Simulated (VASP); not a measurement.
# SbPt (P6_3/mmc) in VASP: further runs

SbPt is run at these levels: r2SCAN+rVV10, r2SCAN; tasks: single point.

Everything below comes from runs of VASP 6.6.1. Logs are shortened: lines on timing, memory, paths and dates and some standing lists are left out, and cuts for length are marked.

**1. The cell of the first run**

It takes space group P6_3/mmc (No. 194, hexagonal). Conventional cell: a = 4.080 Å, b = 4.080 Å, c = 5.502 Å, α = 90.00°, β = 90.00°, γ = 120.00°. Sb (site symmetry -6m2) has 6 Pt at 2.73 Å and 6 Sb at 3.62 Å within 3.7 Å. Within 3.6 Å of Pt (site symmetry -3m) lie 6 Sb at 2.73 Å and 2 Pt at 2.75 Å.

**2. Single point, r2SCAN+rVV10 (19.82 Å³/atom)**

POSCAR reads:

```
SbPt
1.0
    4.0795855423      0.0000000000      0.0000000000
   -2.0397927712      3.5330247166      0.0000000000
    0.0000000000      0.0000000000      5.5015549815
Sb Pt
2 2
Direct
    0.3333333333      0.6666666667      0.2500000000
    0.6666666667      0.3333333333      0.7500000000
    0.0000000000      0.0000000000      0.0000000000
    0.0000000000      0.0000000000      0.5000000000
```

INCAR.step1 reads:

```
SYSTEM = SbPt
PREC = Accurate
ENCUT = 520
ISMEAR = 0
SIGMA = 0.05
LREAL = .FALSE.
LASPH = .TRUE.
NELM = 60
NBANDS = 23
GGA = PE
ALGO = Normal
EDIFF = 1E-4
LWAVE = .TRUE.
LCHARG = .FALSE.
```

INCAR.step2 reads:

```
SYSTEM = SbPt
PREC = Accurate
ENCUT = 520
EDIFF = 1E-7
ISMEAR = 0
SIGMA = 0.05
LREAL = .FALSE.
LASPH = .TRUE.
NELM = 60
ALGO = Normal
ISIF = 2
LWAVE = .FALSE.
LCHARG = .FALSE.
METAGGA = R2SCAN
LMIXTAU = .TRUE.
LUSE_VDW = .TRUE.
IVDW_NL = 2
BPARAM = 11.95
CPARAM = 0.0093
NBANDS = 23
ISTART = 1
```

KPOINTS reads:

```
regular mesh
0
G
  6 6 4
  0 0 0
```

Potentials or basis: VASP PAW PBE potentials, release 64 (Sb, Pt).

Launch:

```sh
$ cat potpaw_PBE.64/Sb/POTCAR potpaw_PBE.64/Pt/POTCAR > POTCAR
$ cp INCAR.step1 INCAR
$ mpirun -np 1 vasp_std > vasp.out
$ cp INCAR.step2 INCAR
$ mpirun -np 1 vasp_std > vasp.out
```

OUTCAR:

```text
SYSTEM = SbPt
   PREC = Accurate
   ENCUT = 520
   EDIFF = 1E-7
   ISMEAR = 0
   LREAL = .FALSE.
   LASPH = .TRUE.
   NELM = 60
   ISIF = 2
   METAGGA = R2SCAN
   IVDW_NL = 2
   BPARAM = 11.95
   ISTART = 1

 ion  position               nearest neighbor table
   1  0.333  0.667  0.250-   3 2.73   4 2.73   3 2.73   4 2.73   3 2.73   4 2.73   2 3.62   2 3.62
                             2 3.62   2 3.62   2 3.62   2 3.62
   2  0.667  0.333  0.750-   3 2.73   4 2.73   3 2.73   4 2.73   3 2.73   4 2.73   1 3.62   1 3.62
                             1 3.62   1 3.62   1 3.62   1 3.62
   3  0.000  0.000  0.000-   1 2.73   2 2.73   2 2.73   1 2.73   2 2.73   1 2.73   4 2.75   4 2.75

   4  0.000  0.000  0.500-   1 2.73   2 2.73   2 2.73   1 2.73   2 2.73   1 2.73   3 2.75   3 2.75

  LATTYP: Found a hexagonal cell.
 ALAT       =     4.0795855423
 C/A-ratio  =     1.3485573288

  Lattice vectors:

 A1 = (   4.0795855423,   0.0000000000,   0.0000000000)
 A2 = (  -2.0397927712,   3.5330247166,   0.0000000000)
 A3 = (   0.0000000000,   0.0000000000,   5.5015549815)

Analysis of symmetry for initial positions (statically):
=====================================================================
 Subroutine PRICEL returns:
 Original cell was already a primitive cell.

 Routine SETGRP: Setting up the symmetry group for a
 hexagonal supercell.

 Subroutine GETGRP returns: Found 24 space group operations
 (whereof 12 operations were pure point group operations)
 out of a pool of 24 trial point group operations.

The static configuration has the point symmetry D_3d.
 The point group associated with its full space group is D_6h.

Analysis of symmetry for dynamics (positions and initial velocities):
=====================================================================
 Subroutine PRICEL returns:
 Original cell was already a primitive cell.

 Routine SETGRP: Setting up the symmetry group for a
 hexagonal supercell.

 Subroutine GETGRP returns: Found 24 space group operations
 (whereof 12 operations were pure point group operations)
 out of a pool of 24 trial point group operations.

The dynamic configuration has the point symmetry D_3d.
 The point group associated with its full space group is D_6h.

 Subroutine INISYM returns: Found 24 space group operations
 (whereof 12 operations are pure point group operations),
 and found     1 'primitive' translations

----------------------------------------------------------------------------------------

                                     Primitive cell

  volume of cell :      79.2954

  direct lattice vectors                    reciprocal lattice vectors
     4.079585542  0.000000000  0.000000000     0.245122939  0.141521795  0.000000000
    -2.039792771  3.533024717  0.000000000     0.000000000  0.283043590  0.000000000
     0.000000000  0.000000000  5.501554981     0.000000000  0.000000000  0.181766792

  length of vectors
     4.079585542  4.079585542  5.501554981     0.283043590  0.283043590  0.181766792

  position of ions in fractional coordinates (direct lattice)
     0.333333333  0.666666667  0.250000000
     0.666666667  0.333333333  0.750000000
     0.000000000  0.000000000  0.000000000
     0.000000000  0.000000000  0.500000000

  ion indices of the primitive-cell ions
   primitive index   ion index
                 1           1
                 2           2
                 3           3
                 4           4

----------------------------------------------------------------------------------------

 KPOINTS: regular mesh

Automatic generation of k-mesh.
 Grid dimensions read from file:
 generate k-points for:    6    6    4

 Generating k-lattice:

  Cartesian coordinates                     Fractional coordinates (reciprocal lattice)
     0.040853823  0.023586966  0.000000000     0.166666667  0.000000000  0.000000000
     0.000000000  0.047173932  0.000000000     0.000000000  0.166666667  0.000000000
     0.000000000  0.000000000  0.045441698     0.000000000  0.000000000  0.250000000

  Length of vectors
     0.047173932  0.047173932  0.045441698

  Shift w.r.t. Gamma in fractional coordinates (k-lattice)
     0.000000000  0.000000000  0.000000000

 Subroutine IBZKPT returns following result:
 ===========================================

 Found     21 irreducible k-points:

 Following reciprocal coordinates:
            Coordinates               Weight
  0.000000  0.000000  0.000000      1.000000
  0.166667  0.000000  0.000000      6.000000
  0.333333  0.000000  0.000000      6.000000
  0.500000  0.000000  0.000000      3.000000
  0.166667  0.166667  0.000000      6.000000
  0.333333  0.166667  0.000000     12.000000
[... 13 lines left out ...]
  0.333333  0.166667  0.500000     12.000000
  0.333333  0.333333  0.500000      2.000000
   k-points           NKPTS =     21   k-points in BZ     NKDIM =     21   number of bands    NBANDS=     23
   number of dos      NEDOS =    301   number of ions     NIONS =      4
   total plane-waves  NPLWV =  37800
   dimension x,y,z NGX =    30 NGY =   30 NGZ =   42
   dimension x,y,z NGXF=    60 NGYF=   60 NGZF=   84
   ions per type =               2   2
   NGX,Y,Z   is equivalent  to a cutoff of  12.23, 12.23, 12.69 a.u.
   NGXF,Y,Z  is equivalent  to a cutoff of  24.45, 24.45, 25.38 a.u.
 SYSTEM =  SbPt
   PREC   = accura    normal or accurate (medium, high low for compatibility)
   ISTART =      1    job   : 0-new  1-cont  2-samecut
   ICHARG =      0    charge: 1-file 2-atom 10-const
   ISPIN  =      1    spin polarized calculation?
   LNONCOLLINEAR =      F non collinear calculations
   LSORBIT =      F    spin-orbit coupling
   LASPH  =      T    aspherical Exc in radial PAW
   ENCUT  =  520.0 eV  38.22 Ry    6.18 a.u.   7.59  7.59 10.23*2*pi/ulx,y,z
   NELM   =     60;   NELMIN=  2; NELMDL=  0     # of ELM steps
   EDIFF  = 0.1E-06   stopping-criterion for ELM
   LREAL  =      F    real-space projection
   EDIFFG = 0.1E-05   stopping-criterion for IOM
   NSW    =      0    number of steps for IOM
   IBRION =     -1    ionic relax: 0-MD 1-quasi-New 2-CG
   NFREE  =      0    steps in history (QN), initial steepest desc. (CG)
   ISIF   =      2    stress and relaxation
   ISYM   =      2    0-nonsym 1-usesym 2-fastsym
   POTIM  = 0.5000    time-step for ionic-motion
   TEBEG  =    0.0;   TEEND  =   0.0 temperature during run
   PSTRESS=    0.0 pullay stress
   NELECT =      30.0000    total number of electrons
   NUPDOWN=      -1.0000    fix difference up-down
   EMIN   =  10.00;   EMAX   =-10.00  energy-range for DOS
   EFERMI =   0.00;   METHOD = LEGACY
   ISMEAR =     0;   SIGMA  =   0.05  broadening in eV -4-tet -1-fermi 0-gaus
   EFERMI_NEDOS =   21; number of points for ismear=-14 and -15
   IALGO  =     38    algorithm
   IMIX   =      4    mixing-type and parameters
     AMIX     =   0.40;   BMIX     =  1.00
     AMIX_MAG =   1.60;   BMIX_MAG =  1.00
  volume/ion in A,a.u.               =      19.82       133.78
  Fermi-wavevector in a.u.,A,eV,Ry     =   1.184039  2.237508 19.074652  1.401947
  Thomas-Fermi vector in A             =   2.320261
   LORBIT       =      0    0 simple, 1 ext, 2 COOP (PROOUT), +10 PAW based schemes
   METAGGA = R2SCAN    functional components
   LHFCALC =     F    Hartree Fock is set to
   AEXX    =    0.0000 exact exchange contribution
   IVDW_NL    =     2    kernel type
   BPARAM     =11.9500
   IVDW    =     0    specifies the selected vdW correction
   LEPSILON=     F    determine dielectric tensor
   LRPA    =     F    only Hartree local field effects (RPA)
 non-spin polarized calculation
 Gauss-broadening in eV      SIGMA  =   0.05
  energy-cutoff  :      520.00
  volume of cell :       79.30
 maximum number of plane-waves:      2163
   NGX = 15   NGY = 15   NGZ = 21

 number of electron      30.0000004 magnetization

 Free energy of the ion-electron system (eV)
  ---------------------------------------------------
  ext. energy  EPLUGINS =         0.00000000
  ---------------------------------------------------
  free energy    TOTEN  =      -155.49036964 eV

  energy without entropy =     -155.48889738  energy(sigma->0) =     -155.48963351

 E-fermi :  10.5845     XC(G=0): -12.3876

 val. band max:       10.5502749389   @ k =   0.3333   0.0000   0.2500
 cond. band min:      10.8126208428   @ k =   0.3333   0.1667   0.2500
 fundamental gap:      0.2623459039
 Fermi energy:        10.5844784563

 k-point     1 :       0.0000    0.0000    0.0000
  band No.  band energies     occupation
      1      -3.2711      2.00000
      2       0.9888      2.00000
      3       2.7697      2.00000
      4       3.9661      2.00000
      5       3.9661      2.00000
      6       4.2079      2.00000
[... 15 lines left out ...]
     22      16.0580      0.00000
     23      18.8319      0.00000

 k-point     2 :       0.1667    0.0000    0.0000
  band No.  band energies     occupation
      1      -2.9014      2.00000
      2       0.6308      2.00000
      3       3.2070      2.00000
      4       4.0505      2.00000
      5       4.1111      2.00000
      6       4.5492      2.00000
[... 15 lines left out ...]
     22      17.5574      0.00000
     23      17.7289      0.00000

 k-point     3 :       0.3333    0.0000    0.0000
  band No.  band energies     occupation
      1      -1.8779      2.00000
      2       0.0622      2.00000
      3       3.2750      2.00000
      4       4.1044      2.00000
      5       4.3108      2.00000
      6       4.6197      2.00000
[... 15 lines left out ...]
     22      16.2194      0.00000
     23      18.6825      0.00000

 k-point     4 :       0.5000    0.0000    0.0000
  band No.  band energies     occupation
      1      -0.8191      2.00000
      2      -0.4406      2.00000
      3       2.2544      2.00000
      4       4.0701      2.00000
      5       4.5145      2.00000
      6       4.7714      2.00000
[... 15 lines left out ...]
     22      16.2583      0.00000
     23      20.7460      0.00000

 k-point     5 :       0.1667    0.1667    0.0000
  band No.  band energies     occupation
      1      -2.1983      2.00000
      2       0.2169      2.00000
      3       3.6917      2.00000
      4       4.0195      2.00000
      5       4.0962      2.00000
      6       4.7084      2.00000
[... 15 lines left out ...]
     22      17.4621      0.00000
     23      18.0940      0.00000

 k-point     6 :       0.3333    0.1667    0.0000
  band No.  band energies     occupation
      1      -1.0281      2.00000
      2      -0.2027      2.00000
      3       2.5387      2.00000
      4       3.9663      2.00000
      5       4.3270      2.00000
      6       4.9881      2.00000
[... 15 lines left out ...]
     22      18.6557      0.00000
     23      19.0379      0.00000

 k-point     7 :       0.3333    0.3333    0.0000
  band No.  band energies     occupation
      1      -0.3375      2.00000
      2      -0.3375      2.00000
      3       2.0526      2.00000
      4       3.8810      2.00000
      5       3.8810      2.00000
      6       5.4070      2.00000
[... 275 lines left out ...]
     22      18.6895      0.00000
     23      19.8653      0.00000

 k-point    18 :       0.5000    0.0000    0.5000
  band No.  band energies     occupation
      1      -0.4548      2.00000
      2      -0.4548      2.00000
      3       3.1351      2.00000
      4       3.1351      2.00000
      5       5.0628      2.00000
      6       5.0628      2.00000
[... 15 lines left out ...]
     22      18.1831      0.00000
     23      21.1695      0.00000

 k-point    19 :       0.1667    0.1667    0.5000
  band No.  band energies     occupation
      1      -1.1240      2.00000
      2      -1.1240      2.00000
      3       3.8246      2.00000
      4       3.8246      2.00000
      5       4.9446      2.00000
      6       4.9446      2.00000
[... 15 lines left out ...]
     22      17.3332      0.00000
     23      18.8513      0.00000

 k-point    20 :       0.3333    0.1667    0.5000
  band No.  band energies     occupation
      1      -0.4902      2.00000
      2      -0.4902      2.00000
      3       3.4335      2.00000
      4       3.4335      2.00000
      5       4.7829      2.00000
      6       4.7829      2.00000
[... 15 lines left out ...]
     22      18.2665      0.00000
     23      19.2304      0.00000

 k-point    21 :       0.3333    0.3333    0.5000
  band No.  band energies     occupation
      1      -0.2722      2.00000
      2      -0.2722      2.00000
      3       3.9844      2.00000
      4       3.9844      2.00000
      5       4.0924      2.00000
      6       4.0924      2.00000
[... 15 lines left out ...]
     22      17.0524      0.00000
     23      19.5675      0.00000

------------------------ aborting loop because EDIFF is reached ----------------------------------------

  FORCE on cell =-STRESS in cart. coord.  units (eV):
  Direction    XX          YY          ZZ          XY          YZ          ZX
  --------------------------------------------------------------------------------------
  -------------------------------------------------------------------------------------
  Total        3.5558771      3.5558771      3.6318426     -0.0000000      0.0000000     -0.0000000
  in kB       71.8470841     71.8470841     73.3819801     -0.0000000      0.0000000     -0.0000000
  external PRESSURE =      72.3587161 kB  Pullay stress =       0.0000000 kB

 VOLUME and BASIS-vectors are now :
 -----------------------------------------------------------------------------
  energy-cutoff  :      520.00
  volume of cell :       79.30
      direct lattice vectors                 reciprocal lattice vectors
     4.079585542  0.000000000  0.000000000     0.245122939  0.141521795  0.000000000
    -2.039792771  3.533024717  0.000000000     0.000000000  0.283043590  0.000000000
     0.000000000  0.000000000  5.501554981     0.000000000  0.000000000  0.181766792

 POSITION                                       TOTAL-FORCE (eV/Angst)
 -----------------------------------------------------------------------------------
     -0.00000      2.35535      1.37539        -0.000000     -0.000000      0.000000
      2.03979      1.17767      4.12617         0.000000      0.000000      0.000000
      0.00000      0.00000      0.00000        -0.000000      0.000000      0.000000
      0.00000      0.00000      2.75078         0.000000      0.000000      0.000000
 -----------------------------------------------------------------------------------
    total drift:                               -0.000000      0.000000     -0.000000

  FREE ENERGIE OF THE ION-ELECTRON SYSTEM (eV)
  ---------------------------------------------------
  free  energy   TOTEN  =      -155.4903696398 eV

  energy  without entropy=     -155.4888973790  energy(sigma->0) =     -155.48963351
```

Wall time 4.9 min (1 thread of Oxide Virtual Turin-like, shared host); peak memory 0.32 GiB.

What came out:

```
Free energy            : -155.4904 eV
Pressure               : 7.2 GPa
Band gap on the k mesh : zero (bands 15 and 16 overlap by 4.52 eV)
```

Stress tensor (GPa, compression positive):
```
7.18 0.00 0.00
0.00 7.18 0.00
0.00 0.00 7.34
```

Levels at points of the mesh, in eV from the Fermi level:
| k point | band 13 | band 14 | band 15 | band 16 | band 17 | band 18 |
| --- | --- | --- | --- | --- | --- | --- |
| (0.00, 0.00, 0.00) | -0.22 | -0.22 | 0.51 | 2.31 | 2.64 | 3.85 |
| (0.50, 0.00, 0.00) | -3.11 | -2.81 | -2.59 | -0.52 | 1.77 | 4.49 |
| (0.00, 0.00, 0.50) | -1.27 | -1.27 | 2.42 | 2.42 | 2.42 | 2.42 |
| (0.50, 0.00, 0.50) | -3.53 | -3.53 | 0.23 | 0.23 | 1.93 | 1.93 |

Caveat: the cell stands under pressure; the PAW data sets were made with another functional, which shifts forces and pressure a little; spin-orbit coupling is left out, which moves the levels of the heavy elements.

(Part 1 of 2 ends here.)

The gap in the log of VASP goes by the Fermi energy; the results here count the filled bands.